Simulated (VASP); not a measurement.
# Ta4C in VASP: relaxation of the atoms with PBE

Aim: the relaxation of the atoms of Ta4C with PBE.

All numbers are computed with VASP 6.6.1; they aren't measurements. Logs are shortened: lines on timing, memory, paths and dates and some standing lists are left out, and cuts for length are marked.

**1. The cell of the first run**

The cell holds a slab with vacuum, 5 atoms: a = 3.319 Å, b = 3.319 Å, c = 20.300 Å, α = 90.00°, β = 90.00°, γ = 90.00°.

**2. Relaxation of the atoms, PBE**

Input file INCAR:

```
PREC = Accurate
ENCUT = 520
EDIFF = 1E-6
ISMEAR = 0
SIGMA = 0.1
LREAL = False
LASPH = True
NELM = 60
ALGO = Fast
ISIF = 2
LWAVE = False
LCHARG = False
LDIPOL = True
IDIPOL = 3
DIPOL = 0.5 0.5 0.355
GGA = PE
IBRION = 2
NSW = 36
EDIFFG = -0.025
KPAR = 4
```

Input file KPOINTS:

```
Automatic mesh
0
Gamma
  8 8 1
```

Input file POSCAR:

```
Ta4C
1.0
    3.3189671336      0.0000000000      0.0000000000
    0.0000000000      3.3189671336      0.0000000000
    0.0000000000      0.0000000000     20.2996557667
Ta C
4 1
Selective dynamics
Direct
    0.5000000000      0.5000000000      0.1970476764  F F F
    0.0000000000      0.0000000000      0.2787970216  F F F
    0.5000000000      0.5000000000      0.3599139024  F F F
    0.0000000000      0.0000000000      0.4334879304  F F F
    0.2500000000      0.3750000000      0.5054103323  F F T
```

Potentials or basis: VASP PAW PBE potentials, release 64 (Ta_pv, C).

Started as:

```bash
$ cat potpaw_PBE.64/Ta_pv/POTCAR potpaw_PBE.64/C/POTCAR > POTCAR
$ mpirun -np 4 vasp_std > vasp.out
```

OUTCAR:

```text
PREC = Accurate
   ENCUT = 520
   EDIFF = 1E-6
   ISMEAR = 0
   LREAL = False
   LASPH = True
   NELM = 60
   ISIF = 2
   GGA = PE
   IBRION = 2
   NSW = 36
   EDIFFG = -0.025

 ion  position               nearest neighbor table
   1  0.500  0.500  0.197-   2 2.87   2 2.87   2 2.87   2 2.87   3 3.31
   2  0.000  0.000  0.279-   3 2.87   3 2.87   3 2.87   3 2.87   1 2.87   1 2.87   1 2.87   1 2.87
                             4 3.14
   3  0.500  0.500  0.360-   4 2.78   4 2.78   4 2.78   4 2.78   2 2.87   2 2.87   2 2.87   2 2.87
                             1 3.31
   4  0.000  0.000  0.433-   5 2.09   5 2.67   3 2.78   3 2.78   3 2.78   3 2.78   2 3.14
   5  0.250  0.375  0.505-   4 2.09   4 2.67

  LATTYP: Found a simple tetragonal cell.
 ALAT       =     3.3189671336
 C/A-ratio  =     6.1162569407

  Lattice vectors:

 A1 = (   3.3189671336,   0.0000000000,   0.0000000000)
 A2 = (   0.0000000000,   3.3189671336,   0.0000000000)
 A3 = (   0.0000000000,   0.0000000000,  20.2996557667)

Analysis of symmetry for initial positions (statically):
=====================================================================
 Subroutine PRICEL returns:
 Original cell was already a primitive cell.

 Routine SETGRP: Setting up the symmetry group for a
 simple tetragonal supercell.

 Subroutine GETGRP returns: Found  1 space group operations
 (whereof  1 operations were pure point group operations)
 out of a pool of 16 trial point group operations.

The static configuration has the point symmetry C_1 .

Analysis of symmetry for dynamics (positions and initial velocities):
=====================================================================
 Subroutine PRICEL returns:
 Original cell was already a primitive cell.

 Routine SETGRP: Setting up the symmetry group for a
 simple tetragonal supercell.

 Subroutine GETGRP returns: Found  1 space group operations
 (whereof  1 operations were pure point group operations)
 out of a pool of 16 trial point group operations.

The dynamic configuration has the point symmetry C_1 .

Analysis of constrained symmetry for selective dynamics:
=====================================================================
 Subroutine PRICEL returns:
 Original cell was already a primitive cell.

 Routine SETGRP: Setting up the symmetry group for a
 simple tetragonal supercell.

 Subroutine GETGRP returns: Found  1 space group operations
 (whereof  1 operations were pure point group operations)
 out of a pool of 16 trial point group operations.

The constrained configuration has the point symmetry C_1 .

 Subroutine INISYM returns: Found  1 space group operations
 (whereof  1 operations are pure point group operations),
 and found     1 'primitive' translations

----------------------------------------------------------------------------------------

                                     Primitive cell

  volume of cell :     223.6117

  direct lattice vectors                    reciprocal lattice vectors
     3.318967134  0.000000000  0.000000000     0.301298555  0.000000000  0.000000000
     0.000000000  3.318967134  0.000000000     0.000000000  0.301298555  0.000000000
     0.000000000  0.000000000 20.299655767     0.000000000  0.000000000  0.049261919

  length of vectors
     3.318967134  3.318967134 20.299655767     0.301298555  0.301298555  0.049261919

  position of ions in fractional coordinates (direct lattice)
     0.500000000  0.500000000  0.197047676
     0.000000000  0.000000000  0.278797022
     0.500000000  0.500000000  0.359913902
     0.000000000  0.000000000  0.433487930
     0.250000000  0.375000000  0.505410332

  ion indices of the primitive-cell ions
   primitive index   ion index
                 1           1
                 2           2
                 3           3
                 4           4
                 5           5

----------------------------------------------------------------------------------------

 KPOINTS: Automatic mesh

Automatic generation of k-mesh.
 Grid dimensions read from file:
 generate k-points for:    8    8    1

 Generating k-lattice:

  Cartesian coordinates                     Fractional coordinates (reciprocal lattice)
     0.037662319  0.000000000  0.000000000     0.125000000  0.000000000  0.000000000
     0.000000000  0.037662319  0.000000000     0.000000000  0.125000000  0.000000000
     0.000000000  0.000000000  0.049261919     0.000000000  0.000000000  1.000000000

  Length of vectors
     0.037662319  0.037662319  0.049261919

  Shift w.r.t. Gamma in fractional coordinates (k-lattice)
     0.000000000  0.000000000  0.000000000

 Subroutine IBZKPT returns following result:
 ===========================================

 Found     34 irreducible k-points:

 Following reciprocal coordinates:
            Coordinates               Weight
  0.000000  0.000000  0.000000      1.000000
  0.125000  0.000000  0.000000      2.000000
  0.000000  0.125000  0.000000      2.000000
  0.250000  0.000000  0.000000      2.000000
  0.000000  0.250000  0.000000      2.000000
  0.375000  0.000000  0.000000      2.000000
[... 16 lines left out ...]
 -0.250000  0.250000  0.000000      2.000000
  0.375000  0.250000  0.000000      2.000000
 [... further k-points ...]
   k-points           NKPTS =     34   k-points in BZ     NKDIM =     34   number of bands    NBANDS=     28
   number of dos      NEDOS =    301   number of ions     NIONS =      5
   total plane-waves  NPLWV = 125440
   dimension x,y,z NGX =    28 NGY =   28 NGZ =  160
   dimension x,y,z NGXF=    56 NGYF=   56 NGZF=  320
   ions per type =               4   1
   NGX,Y,Z   is equivalent  to a cutoff of  14.03, 14.03, 13.10 a.u.
   NGXF,Y,Z  is equivalent  to a cutoff of  28.05, 28.05, 26.21 a.u.
 SYSTEM =  unknown system
   PREC   = accura    normal or accurate (medium, high low for compatibility)
   ISTART =      0    job   : 0-new  1-cont  2-samecut
   ICHARG =      2    charge: 1-file 2-atom 10-const
   ISPIN  =      1    spin polarized calculation?
   LNONCOLLINEAR =      F non collinear calculations
   LSORBIT =      F    spin-orbit coupling
   LASPH  =      T    aspherical Exc in radial PAW
   ENCUT  =  520.0 eV  38.22 Ry    6.18 a.u.   6.17  6.17 37.74*2*pi/ulx,y,z
   NELM   =     60;   NELMIN=  2; NELMDL= -5     # of ELM steps
   EDIFF  = 0.1E-05   stopping-criterion for ELM
   LREAL  =      F    real-space projection
   EDIFFG = -.3E-01   stopping-criterion for IOM
   NSW    =     36    number of steps for IOM
   IBRION =      2    ionic relax: 0-MD 1-quasi-New 2-CG
   NFREE  =      1    steps in history (QN), initial steepest desc. (CG)
   ISIF   =      2    stress and relaxation
   ISYM   =      2    0-nonsym 1-usesym 2-fastsym
   POTIM  = 0.5000    time-step for ionic-motion
   TEBEG  =    0.0;   TEEND  =   0.0 temperature during run
   PSTRESS=    0.0 pullay stress
   NELECT =      48.0000    total number of electrons
   NUPDOWN=      -1.0000    fix difference up-down
   EMIN   =  10.00;   EMAX   =-10.00  energy-range for DOS
   EFERMI =   0.00;   METHOD = LEGACY
   ISMEAR =     0;   SIGMA  =   0.10  broadening in eV -4-tet -1-fermi 0-gaus
   EFERMI_NEDOS =   21; number of points for ismear=-14 and -15
   IALGO  =     68    algorithm
   IMIX   =      4    mixing-type and parameters
     AMIX     =   0.40;   BMIX     =  1.00
     AMIX_MAG =   1.60;   BMIX_MAG =  1.00
  volume/ion in A,a.u.               =      44.72       301.80
  Fermi-wavevector in a.u.,A,eV,Ry     =   0.980220  1.852348 13.072912  0.960832
  Thomas-Fermi vector in A             =   2.111134
   LORBIT       =      0    0 simple, 1 ext, 2 COOP (PROOUT), +10 PAW based schemes
   GGA     = PE    functional components
   LHFCALC =     F    Hartree Fock is set to
   AEXX    =    0.0000 exact exchange contribution
   IVDW    =     0    specifies the selected vdW correction
   LEPSILON=     F    determine dielectric tensor
   LRPA    =     F    only Hartree local field effects (RPA)
 conjugate gradient relaxation of ions
 non-spin polarized calculation
 RMM-DIIS sequential band-by-band and
 Gauss-broadening in eV      SIGMA  =   0.10
  energy-cutoff  :      520.00
  volume of cell :      223.61
 maximum number of plane-waves:      6059
 NGX is ok and might be reduce to    28

 dipolmoment           0.000000      0.000000     -0.211813 electrons x Angstroem

--------------------------------------- Ionic step        1  -------------------------------------------

 number of electron      47.9999996 magnetization

 Free energy of the ion-electron system (eV)
  ---------------------------------------------------
  ext. energy  EPLUGINS =         0.00000000
  ---------------------------------------------------
  free energy    TOTEN  =       -50.09265651 eV

  energy without entropy =      -50.07181622  energy(sigma->0) =      -50.08223637

------------------------ aborting loop because EDIFF is reached ----------------------------------------

  FORCE on cell =-STRESS in cart. coord.  units (eV):
  Direction    XX          YY          ZZ          XY          YZ          ZX
  --------------------------------------------------------------------------------------
  -------------------------------------------------------------------------------------
  Total       -4.3215351     -4.5399407     -4.9599033     -0.2212768      0.7335150     -0.0998523
  in kB      -30.9637855    -32.5286610    -35.5376916     -1.5854476      5.2556328     -0.7154415
  external PRESSURE =     -33.0100460 kB  Pullay stress =       0.0000000 kB
[... 143 lines left out ...]
--------------------------------------- Ionic step        5  -------------------------------------------

 number of electron      47.9999996 magnetization

 dipolmoment           0.000000      0.000000      0.121765 electrons x Angstroem

 Free energy of the ion-electron system (eV)
  ---------------------------------------------------
  ext. energy  EPLUGINS =         0.00000000
  ---------------------------------------------------
  free energy    TOTEN  =       -50.94287307 eV

  energy without entropy =      -50.92107615  energy(sigma->0) =      -50.93197461

 E-fermi :  -1.0683     XC(G=0):  -5.4824

 val. band max:       -1.0805334014   @ k =   0.0000   0.5000   0.0000
 cond. band min:      -1.0645899550   @ k =  -0.2500   0.5000   0.0000
 fundamental gap:      0.0159434463
 Fermi energy:        -1.0683454361

 k-point     1 :       0.0000    0.0000    0.0000
  band No.  band energies     occupation
      1     -35.9854      2.00000
      2     -35.8161      2.00000
      3     -35.7920      2.00000
      4     -35.3252      2.00000
      5     -35.2732      2.00000
      6     -35.2131      2.00000
[... 733 lines left out ...]
     27      -0.2962      0.00000
     28       0.4305      0.00000

 [... further k-points ...]

------------------------ aborting loop because EDIFF is reached ----------------------------------------

 vacuum level on the upper side and lower side of the slab       (xc-potential included)         0.779        -1.227

  FORCE on cell =-STRESS in cart. coord.  units (eV):
  Direction    XX          YY          ZZ          XY          YZ          ZX
  --------------------------------------------------------------------------------------
  -------------------------------------------------------------------------------------
  Total       -1.1439406      0.3319528     -0.1261905      2.8419373      4.2721065      2.8255242
  in kB       -8.1963307      2.3784407     -0.9041542     20.3624721     30.6096298     20.2448721
  external PRESSURE =      -2.2406814 kB  Pullay stress =       0.0000000 kB
[... 20 lines left out ...]
  FREE ENERGIE OF THE ION-ELECTRON SYSTEM (eV)
  ---------------------------------------------------
  free  energy   TOTEN  =       -50.9428730695 eV

  energy  without entropy=      -50.9210761543  energy(sigma->0) =      -50.93197461

 reached required accuracy - stopping structural energy minimisation

 vacuum level on the upper side and lower side of the slab         4.799         2.718
```

It took 14 min on 4 MPI ranks of Oxide Virtual Turin-like, shared host; peak memory 0.47 GiB.

What came out:

| Item | Value |
| --- | --- |
| Free energy | -50.9429 eV |
| Energy gained by relaxing | 170.0 meV/atom |
| Ionic steps | 5 |
| Band gap on the k mesh | zero (bands 24 and 25 overlap by 0.53 eV) |

The path:
```csv
step,energy change (eV),largest force on free atoms (eV/Å),pressure (GPa)
1,0.0000,3.3463,-3.30
2,-0.4819,2.4882,-2.47
3,-0.8337,0.5849,-0.76
4,-0.8494,0.1311,-0.10
5,-0.8502,0.0042,-0.22
```

Final structure:
```
Ta C
1.0
     3.31897    0.00000    0.00000
     0.00000    3.31897    0.00000
     0.00000    0.00000   20.29966
Ta C
4 1
Direct
  0.50000 0.50000 0.19705
  0.00000 0.00000 0.27880
  0.50000 0.50000 0.35991
  0.00000 0.00000 0.43349
  0.25000 0.37500 0.48388
```

Levels at points of the mesh, in eV from the Fermi level:
| k point | band 20 | band 21 | band 22 | band 23 | band 24 | band 25 | band 26 | band 27 | band 28 |
| --- | --- | --- | --- | --- | --- | --- | --- | --- | --- |
| (0.00, 0.00, 0.00) | -1.84 | -0.79 | -0.11 | 0.35 | 0.40 | 0.53 | 0.69 | 0.99 | 1.70 |
| (0.50, 0.00, 0.00) | -1.45 | -1.23 | -0.80 | -0.74 | -0.05 | 0.28 | 0.78 | 1.25 | 1.66 |
| (0.00, 0.50, 0.00) | -1.40 | -1.07 | -0.87 | -0.58 | -0.01 | 0.29 | 0.37 | 1.01 | 1.17 |
| (0.50, 0.50, 0.00) | -1.81 | -1.48 | -1.25 | -0.69 | -0.21 | 0.21 | 1.94 | 2.10 | 2.15 |

Caveat: spin-orbit coupling is left out, which moves the levels of the heavy elements.
